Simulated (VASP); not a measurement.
# Ge (Fd-3m) in VASP: further runs

Ge is run at these levels: revpbe exchange, lda correlation, SVWN5, RPBE; tasks: elastic constants, single point, electric field gradients.

Everything below comes from runs of VASP 6.6.1. Logs are shortened: lines on timing, memory, paths and dates and some standing lists are left out, and cuts for length are marked.

## (1) The cell of the first run

It takes space group Fd-3m (No. 227, cubic). The conventional cell has a = 5.658 Å, b = 5.658 Å, c = 5.658 Å, α = 90.00°, β = 90.00°, γ = 90.00°. Within 3.2 Å of Ge (site symmetry -43m) lie 4 Ge at 2.45 Å.

## (2) Elastic constants, revpbe exchange, lda correlation

INCAR

```
  PREC = Accurate
  ENCUT = 500
  EDIFF = 1E-8
  ISMEAR = -1
  SIGMA = 0.05
  LREAL = F
  LASPH = T
  NELM = 120
  ALGO = Normal
  ISIF = 3
  LWAVE = F
  LCHARG = T
  GGA = LIBXC
  LIBXC1 = GGA_X_PBE_R
  LIBXC2 = LDA_C_PW
  NBANDS = 21
  IBRION = 6
  NFREE = 2
  POTIM = 0.015
  NSW = 1
  GGA_COMPAT = F
```

KPOINTS

```
regular mesh
0
Gamma
  6 6 6
```

POSCAR

```
Ge
1.0
    0.0000000000      2.8289100000      2.8289100000
    2.8289100000      0.0000000000      2.8289100000
    2.8289100000      2.8289100000      0.0000000000
Ge
2
Direct
    0.7500000000      0.7500000000      0.7500000000
    0.5000000000      0.5000000000      0.5000000000
```

Potentials or basis: VASP PAW PBE potentials, release 64 (Ge_d).

Launch:

```sh
$ cat potpaw_PBE.64/Ge_d/POTCAR > POTCAR
$ mpirun -np 1 vasp_std > vasp.out
```

OUTCAR:

```text
PREC = Accurate
   ENCUT = 500
   EDIFF = 1E-8
   ISMEAR = -1
   LREAL = F
   LASPH = T
   NELM = 120
   ISIF = 3
   GGA = LIBXC
   IBRION = 6
   NFREE = 2
   POTIM = 0.015
   NSW = 1

 ion  position               nearest neighbor table
   1  0.750  0.750  0.750-   2 2.45   2 2.45   2 2.45   2 2.45
   2  0.500  0.500  0.500-   1 2.45   1 2.45   1 2.45   1 2.45

  LATTYP: Found a face centered cubic cell.
 ALAT       =     5.6578200000

  Lattice vectors:

 A1 = (   0.0000000000,   2.8289100000,   2.8289100000)
 A2 = (   2.8289100000,   0.0000000000,   2.8289100000)
 A3 = (   2.8289100000,   2.8289100000,   0.0000000000)

Analysis of symmetry for initial positions (statically):
=====================================================================
 Subroutine PRICEL returns:
 Original cell was already a primitive cell.

 Routine SETGRP: Setting up the symmetry group for a
 face centered cubic supercell.

 Subroutine GETGRP returns: Found 48 space group operations
 (whereof 24 operations were pure point group operations)
 out of a pool of 48 trial point group operations.

The static configuration has the point symmetry T_d .
 The point group associated with its full space group is O_h .

Analysis of symmetry for dynamics (positions and initial velocities):
=====================================================================
 Subroutine PRICEL returns:
 Original cell was already a primitive cell.

 Routine SETGRP: Setting up the symmetry group for a
 face centered cubic supercell.

 Subroutine GETGRP returns: Found 48 space group operations
 (whereof 24 operations were pure point group operations)
 out of a pool of 48 trial point group operations.

The dynamic configuration has the point symmetry T_d .
 The point group associated with its full space group is O_h .

 Subroutine INISYM returns: Found 48 space group operations
 (whereof 24 operations are pure point group operations),
 and found     1 'primitive' translations

----------------------------------------------------------------------------------------

                                     Primitive cell

  volume of cell :      45.2780

  direct lattice vectors                    reciprocal lattice vectors
     0.000000000  2.828910000  2.828910000    -0.176746521  0.176746521  0.176746521
     2.828910000  0.000000000  2.828910000     0.176746521 -0.176746521  0.176746521
     2.828910000  2.828910000  0.000000000     0.176746521  0.176746521 -0.176746521

  length of vectors
     4.000682889  4.000682889  4.000682889     0.306133954  0.306133954  0.306133954

  position of ions in fractional coordinates (direct lattice)
     0.750000000  0.750000000  0.750000000
     0.500000000  0.500000000  0.500000000

  ion indices of the primitive-cell ions
   primitive index   ion index
                 1           1
                 2           2

----------------------------------------------------------------------------------------

 KPOINTS: regular mesh

Automatic generation of k-mesh.
 Grid dimensions read from file:
 generate k-points for:    6    6    6

 Generating k-lattice:

  Cartesian coordinates                     Fractional coordinates (reciprocal lattice)
[... 92 lines left out ...]
 number of electron      28.0000022 magnetization

 Free energy of the ion-electron system (eV)
  ---------------------------------------------------
  ext. energy  EPLUGINS =         0.00000000
  ---------------------------------------------------
  free energy    TOTEN  =        -6.50836315 eV

  energy without entropy =       -6.50729045  energy(sigma->0) =       -6.50782680

------------------------ aborting loop because EDIFF is reached ----------------------------------------

  FORCE on cell =-STRESS in cart. coord.  units (eV):
  Direction    XX          YY          ZZ          XY          YZ          ZX
  --------------------------------------------------------------------------------------
  -------------------------------------------------------------------------------------
  Total        2.9939221      2.9939221      2.9939221     -0.0000000      0.0000000      0.0000000
  in kB      105.9409065    105.9409065    105.9409065     -0.0000000      0.0000000      0.0000000
  external PRESSURE =     105.9409065 kB  Pullay stress =       0.0000000 kB
[... 89 lines left out ...]
  FREE ENERGIE OF THE ION-ELECTRON SYSTEM (eV)
  ---------------------------------------------------
  free  energy   TOTEN  =        -6.4593347309 eV

  energy  without entropy=       -6.4583717138  energy(sigma->0) =       -6.45885322

[... ionic steps 4 to 12 ...]

--------------------------------------- Ionic step       13  -------------------------------------------

 number of electron      28.0000020 magnetization

------------------------ aborting loop because EDIFF is reached ----------------------------------------
[... 67 lines left out ...]
--------------------------------------- Ionic step       15  -------------------------------------------

 number of electron      28.0000019 magnetization

 Free energy of the ion-electron system (eV)
  ---------------------------------------------------
  ext. energy  EPLUGINS =         0.00000000
  ---------------------------------------------------
  free energy    TOTEN  =        -6.50713339 eV

  energy without entropy =       -6.50619835  energy(sigma->0) =       -6.50666587

 E-fermi :   5.1416     XC(G=0):  -9.4917

 val. band max:        5.0933199342   @ k =   0.0000   0.0000   0.0000
 cond. band min:       5.1613993737   @ k =   0.0000   0.0000   0.0000
 fundamental gap:      0.0680794395
 Fermi energy:         5.1415505533

 k-point     1 :       0.0000    0.0000    0.0000
  band No.  band energies     occupation
      1     -19.9400      2.00000
      2     -19.9375      2.00000
      3     -19.9345      2.00000
      4     -19.9012      2.00000
      5     -19.9010      2.00000
      6     -19.6960      2.00000
[... 565 lines left out ...]
     20      16.4719      0.00000
     21      16.5456      0.00000

 [... further k-points ...]

------------------------ aborting loop because EDIFF is reached ----------------------------------------

  FORCE on cell =-STRESS in cart. coord.  units (eV):
  Direction    XX          YY          ZZ          XY          YZ          ZX
  --------------------------------------------------------------------------------------
  -------------------------------------------------------------------------------------
  Total        3.0011420      2.9985701      2.9985701      0.0000000      0.1486609      0.0000000
  in kB      106.1963850    106.1053782    106.1053782      0.0000000      5.2604129      0.0000000
  external PRESSURE =     106.1357138 kB  Pullay stress =       0.0000000 kB
[... 17 lines left out ...]
  FREE ENERGIE OF THE ION-ELECTRON SYSTEM (eV)
  ---------------------------------------------------
  free  energy   TOTEN  =        -6.5071333894 eV

  energy  without entropy=       -6.5061983508  energy(sigma->0) =       -6.50666587

 INTERNAL STRAIN TENSORS FROM STRAINED CELLS
 ============================================

 INTERNAL STRAIN TENSOR FOR ION    1 for displacements in x,y,z  (eV/Angst):
          X           Y           Z          XY          YZ          ZX
  --------------------------------------------------------------------------------
  x    -0.00000    -0.00000     0.00000     0.00000    -9.94356     0.00000
  y     0.00000     0.00000     0.00000     0.00000     0.00000    -9.94132
  z     0.00000    -0.00000     0.00000    -9.94341     0.00000    -0.00000

 INTERNAL STRAIN TENSORS FROM DISPLACED ATOMS
 ============================================

 INTERNAL STRAIN TENSOR FOR ION    1 for displacements in x,y,z  (eV/Angst):
          X           Y           Z          XY          YZ          ZX
  --------------------------------------------------------------------------------
  x    -0.00000    -0.00000    -0.00000     0.00000    -9.91030     0.00000
  y    -0.00000    -0.00000    -0.00000     0.00000     0.00000    -9.91030
  z    -0.00000    -0.00000    -0.00000    -9.91030     0.00000     0.00000

 INTERNAL STRAIN TENSOR FOR ION    2 for displacements in x,y,z  (eV/Angst):
          X           Y           Z          XY          YZ          ZX
  --------------------------------------------------------------------------------
  x     0.00000     0.00000     0.00000     0.00000     9.91030     0.00000
  y     0.00000     0.00000     0.00000     0.00000     0.00000     9.91030
  z     0.00000     0.00000     0.00000     9.91030     0.00000     0.00000

 Eigenvectors and eigenvalues of the dynamical matrix
 ----------------------------------------------------

   1 f  =    8.614532 THz    54.126701 2PiTHz  287.349857 cm-1    35.626826 meV
             X         Y         Z           dx          dy          dz
      4.243365  4.243365  4.243365     0.000000   -0.707107    0.000000
      2.828910  2.828910  2.828910     0.000000    0.707107    0.000000
[... 21 lines left out ...]
   6 f  =    0.000000 THz     0.000000 2PiTHz    0.000000 cm-1     0.000000 meV
             X         Y         Z           dx          dy          dz
      4.243365  4.243365  4.243365     0.000000    0.000000    0.707107
      2.828910  2.828910  2.828910     0.000000    0.000000    0.707107

--------------------------------------------------------------------------------------------------------

 ELASTIC MODULI CONTR FROM IONIC RELAXATION (kBar)
 Direction    XX          YY          ZZ          XY          YZ          ZX
 --------------------------------------------------------------------------------
 XX          -0.0000     -0.0000     -0.0000     -0.0000     -0.0000     -0.0000
 YY          -0.0000     -0.0000     -0.0000     -0.0000     -0.0000     -0.0000
 ZZ          -0.0000     -0.0000     -0.0000     -0.0000     -0.0000     -0.0000
 XY          -0.0000     -0.0000     -0.0000   -315.2600      0.0000      0.0000
 YZ          -0.0000     -0.0000     -0.0000      0.0000   -315.2600      0.0000
 ZX          -0.0000     -0.0000     -0.0000      0.0000      0.0000   -315.2600
 --------------------------------------------------------------------------------

 TOTAL ELASTIC MODULI (kBar)
 Direction    XX          YY          ZZ          XY          YZ          ZX
 --------------------------------------------------------------------------------
 XX        1194.8533    511.4005    511.4005     -0.0000     -0.0000     -0.0000
 YY         511.4005   1194.8533    511.4005     -0.0000     -0.0000     -0.0000
 ZZ         511.4005    511.4005   1194.8533     -0.0000     -0.0000     -0.0000
 XY          -0.0000     -0.0000     -0.0000    575.6118     -0.0000      0.0000
 YZ          -0.0000     -0.0000     -0.0000     -0.0000    575.6118     -0.0000
 ZX          -0.0000     -0.0000     -0.0000      0.0000     -0.0000    575.6118
 --------------------------------------------------------------------------------
```

Wall time 12 min (1 thread of AMD EPYC 7R43 (Zen 3), shared host); peak memory 0.19 GiB.

What came out:

```
Elastic constants C11, C12, C44 : 130, 62, 58 GPa
Voigt bulk modulus              : 85 GPa
Highest phonon frequency at Γ   : 287 cm⁻¹
```

Phonon frequencies in cm⁻¹ (negative: imaginary):
```
              q point        frequencies
(0.000, 0.000, 0.000)  0 0 0 287 287 287
```

Elastic tensor in Voigt notation (GPa, in the Cartesian axes of the cell as first typed):
```
130  62  62   0   0   0
 62 130  62   0   0   0
 62  62 130   0   0   0
  0   0   0  58   0   0
  0   0   0   0  58   0
  0   0   0   0   0  58
```

Clamped-ion elastic tensor (GPa):
```
130  62  62   0   0   0
 62 130  62   0   0   0
 62  62 130   0   0   0
  0   0   0  89   0   0
  0   0   0   0  89   0
  0   0   0   0   0  89
```

Note on the elastic constants: the cell is under a pressure of 10.6 GPa, the mean of the first three numbers on OUTCAR's first "in kB" line. By the convention of its IBRION = 6 tables, VASP leaves the pressure out of the nine constants of the upper-left block (C11, C12, …, C33). The slopes of stress against strain, which give the moduli and decide stability, include it. So 10.6 GPa was added to those nine, and the others, such as C44, are unchanged. That makes C11 130 GPa in place of 119, and the Voigt bulk modulus 85 GPa in place of 74. The table in the OUTCAR excerpt is as VASP printed it.

Caveat: the cell is under stress, which shifts elastic constants; the PAW data sets were made with another functional, which shifts forces and pressure a little.

## (3) Single point, SVWN5

POSCAR

```
Ge
1.0
    0.0000000000      2.8289100000      2.8289100000
    2.8289100000      0.0000000000      2.8289100000
    2.8289100000      2.8289100000      0.0000000000
Ge
2
Direct
    0.2500000000      0.2500000000      0.2500000000
    1.0000000000      1.0000000000      1.0000000000
```

INCAR.step1

```
SYSTEM = Ge
PREC = Accurate
ENCUT = 410
EDIFF = 1E-6
ISMEAR = 1
SIGMA = 0.1
LREAL = .False.
LASPH = .True.
NELM = 120
ALGO = Normal
ISIF = 2
LWAVE = .False.
LCHARG = .True.
GGA = VW
NBANDS = 21
GGA_COMPAT = .False.
NEDOS = 2001
LORBIT = 11
```

KPOINTS.step1

```
Automatic mesh
0
Gamma
  8 8 8
  0 0 0
```

INCAR.step2

```
SYSTEM = Ge
PREC = Accurate
ENCUT = 410
EDIFF = 1E-6
ISMEAR = -5
SIGMA = 0.1
LREAL = .False.
LASPH = .True.
NELM = 120
ALGO = Normal
ISIF = 2
LWAVE = .False.
LCHARG = .False.
GGA = VW
LORBIT = 11
NEDOS = 2001
ICHARG = 11
GGA_COMPAT = .False.
```

KPOINTS.step2

```
Automatic mesh
0
Gamma
  12 12 12
  0 0 0
```

Potentials or basis: VASP PAW PBE potentials, release 64 (Ge_d).

Launch:

```sh
$ cat potpaw_PBE.64/Ge_d/POTCAR > POTCAR
$ cp INCAR.step1 INCAR
$ cp KPOINTS.step1 KPOINTS
$ mpirun -np 1 vasp_std > vasp.out
$ cp INCAR.step2 INCAR
$ cp KPOINTS.step2 KPOINTS
$ mpirun -np 1 vasp_std > vasp.out
```

Run time: 21 s. Hardware: 1 thread of Intel Xeon 6975P-C (Granite Rapids), shared host; peak memory 0.15 GiB.

It converged, with:

```yaml
Valence_electrons_inside_the_program's_atomic_spheres: Ge 12.41
```

Levels at points of the mesh, in eV from the Fermi level:
```
           k point  band 12  band 13  band 14  band 15  band 16  band 17
(0.00, 0.00, 0.00)    -0.19     0.00     0.00     0.00     2.53     2.53
(0.50, 0.00, 0.00)    -7.65    -1.41    -1.41     0.05     3.73     3.73
(0.50, 0.50, 0.00)    -8.95    -3.08    -3.08     0.67     0.67     9.41
```

Caveat: the PAW data sets were made with another functional, which shifts forces and pressure a little; tetrahedron occupations give inexact forces and stress in metals.

## (4) Electric field gradients, RPBE

INCAR

```
PREC = Accurate
ENCUT = 410
EDIFF = 1E-8
ISMEAR = -1
SIGMA = 0.025
LREAL = False
LASPH = True
NELM = 120
ALGO = Normal
ISIF = 2
LWAVE = False
LCHARG = False
GGA = RP
LEFG = True
NBANDS = 21
GGA_COMPAT = False
```

KPOINTS

```
regular mesh
0
Gamma
  8 8 8
```

POSCAR is that of step 3.

Potentials or basis: VASP PAW PBE potentials, release 64 (Ge_d).

Launch:

```sh
$ cat potpaw_PBE.64/Ge_d/POTCAR > POTCAR
$ mpirun -np 1 vasp_std > vasp.out
```

OUTCAR:

```text
PREC = Accurate
   ENCUT = 410
   EDIFF = 1E-8
   ISMEAR = -1
   LREAL = False
   LASPH = True
   NELM = 120
   ISIF = 2
   GGA = RP

 ion  position               nearest neighbor table
   1  0.250  0.250  0.250-   2 2.45   2 2.45   2 2.45   2 2.45
   2  0.000  0.000  0.000-   1 2.45   1 2.45   1 2.45   1 2.45

  LATTYP: Found a face centered cubic cell.
 ALAT       =     5.6578200000

  Lattice vectors:

 A1 = (   0.0000000000,   2.8289100000,   2.8289100000)
 A2 = (   2.8289100000,   0.0000000000,   2.8289100000)
[... 789 lines left out ...]
  FREE ENERGIE OF THE ION-ELECTRON SYSTEM (eV)
  ---------------------------------------------------
  free  energy   TOTEN  =        -8.2945224410 eV

  energy  without entropy=       -8.2944553979  energy(sigma->0) =       -8.29448892

 Electric field gradients (V/A^2)
---------------------------------------------------------------------
 ion       V_xx      V_yy      V_zz      V_xy      V_xz      V_yz
---------------------------------------------------------------------
   1       0.000    -0.000    -0.000    -0.004    -0.004    -0.004
   2      -0.000    -0.000    -0.000    -0.004    -0.004    -0.004
---------------------------------------------------------------------

 Electric field gradients after diagonalization (V/A^2)
 (convention: |V_zz| > |V_xx| > |V_yy|)
----------------------------------------------------------------------
 ion       V_xx      V_yy      V_zz     asymmetry (V_yy - V_xx)/ V_zz
----------------------------------------------------------------------
   1       0.004     0.004    -0.008       0.000
   2       0.004     0.004    -0.008       0.000
----------------------------------------------------------------------

           NMR quadrupolar parameters

 Cq : quadrupolar parameter    Cq=e*Q*V_zz/h
 eta: asymmetry parameters     (V_yy - V_xx)/ V_zz
 Q  : nuclear electric quadrupole moment in mb (millibarn)
----------------------------------------------------------------------
 ion       Cq(MHz)       eta       Q (mb)
----------------------------------------------------------------------
   1      -0.000       0.000       1.000
   2      -0.000       0.000       1.000
----------------------------------------------------------------------
```

It took 19 s on 1 thread of Intel Xeon Platinum 8559C (Emerald Rapids), shared host; peak memory 0.15 GiB.

What came out:

```
Free energy                             : -8.2945 eV
Pressure                                : 4.9 GPa
Band gap on the k mesh                  : 0.15 eV
Largest electric field gradient by atom : zero within the noise of the run
```

Caveat: the cell stands under pressure; the PAW data sets were made with another functional, which shifts forces and pressure a little.
